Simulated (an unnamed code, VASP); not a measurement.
**LiF in VASP and in the unnamed code**

```
Li F
1.0
     2.69678    0.00000    0.00000
     0.00000    2.69678    0.00000
     0.00000    0.00000   23.80000
Li F
1 1
Cartesian
  1.3484 1.3484 7.0000
  0.0000 0.0000 7.0000
```

Alike in both runs: functional PBE; k mesh 8 × 8 × 1; occupations gaussian, width 0.02 eV; no spin polarisation.

The unnamed code relaxed the structure, and its values are those at the end. VASP's run is a single point on that final structure, the one shown.

```csv
,VASP,unnamed code
version,VASP 6.6.1,unnamed code
potentials or method,"VASP PAW PBE potentials, release 64 (Li_sv, F)","scalar-relativistic, plane waves, PAW"
plane-wave cutoff (eV),520,420
valence electrons in the cell,10,10
```

|  | VASP | unnamed code | unnamed code less VASP |
| --- | --- | --- | --- |
| gap on the k mesh at the Fermi level (eV) | 6.23 | 6.23 | 0.000 |
| least direct gap on the mesh (eV) | 6.59 | 6.59 | +0.002 |

The functional is the same, so the differences come from potentials, cutoffs and numerics. The unnamed code's warnings: xc potential rough in thin density.

Noted on VASP's run: the cutoff is under 1.25 times that of the potentials, so the pressure is a little rough.

Cost of the runs:

|  | VASP | unnamed code |
| --- | --- | --- |
| wall time | not given | 5.8 s |
| run on | 1 core | 1 thread |
| processor | Intel Xeon Platinum 8259CL (Skylake/Cascade Lake) | Arm Neoverse V2 |
| launch command | `mpirun -np 1 vasp_std > vasp.out` | `dft run input.yaml --threads 1 --pin off --max-ram 2048MiB --backend cpu --events-out ev --progress --plain --runs-dir out` |

Each time is that of a single run on a host shared with other jobs, which can slow it. The unnamed code's time covers its whole relaxation, of 3 steps. The unnamed code was a development build.
